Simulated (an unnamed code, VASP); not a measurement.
## One calculation of Al2InN3, two programs

```xyz
12
Lattice="4.9170 -2.8277 0.0000 4.9170 2.8277 0.0000 0.0000 0.0000 5.4594" Properties=species:S:1:pos:R:3 pbc="T T T"
Al    1.6876    0.9226    5.4213
Al    8.1465    0.9226    5.4213
Al    8.1465   -0.9226    2.6916
Al    1.6876   -0.9226    2.6916
In    4.9170    1.0042    5.4241
In    4.9170   -1.0042    2.6944
N     1.8172    0.8422    1.9253
N     8.0168    0.8422    1.9253
N     8.0168   -0.8422    4.6550
N     1.8172   -0.8422    4.6550
N     4.9170    1.1386    2.2006
N     4.9170   -1.1386    4.9303
```

Change from the starting cell: strain along c alone, the other axes held, atoms relaxed: +4.0 %.

Alike in both runs: functional PBE; k mesh 6 × 6 × 6; occupations gaussian, width 0.02 eV; no spin polarisation.

The unnamed code relaxed the structure, and its values are those at the end. VASP's run is a single point on that final structure, the one shown.

|  | VASP | unnamed code |
| --- | --- | --- |
| version | VASP 6.6.1 | unnamed code |
| potentials or method | VASP PAW PBE potentials, release 64 (Al, In_d, N) | scalar-relativistic, plane waves, PAW |
| plane-wave cutoff (eV) | 520 | 420 |
| valence electrons in the cell | 68 | 68 |

```csv
,VASP,unnamed code,unnamed code less VASP
gap on the k mesh at the Fermi level (eV),1.88,1.88,+0.001
least direct gap on the mesh (eV),1.88,1.88,+0.001
pressure (GPa),-6.0,-5.9,+0.10
rms of the force components (eV/Å),0.011,0.000,-0.0112
```

The unnamed code's warnings: stress scf threshold loose.

Run times:

- unnamed code: 86 s of wall time on 2 threads of an Arm Neoverse V2, started by `dft run input.yaml --threads 2 --pin off --max-ram 5120MiB --backend cpu --events-out ev --progress --plain --runs-dir out`.

Each time is that of a single run on a shared host, so it is rough. The unnamed code's time covers its whole relaxation, of 5 steps. The unnamed code was a development build.
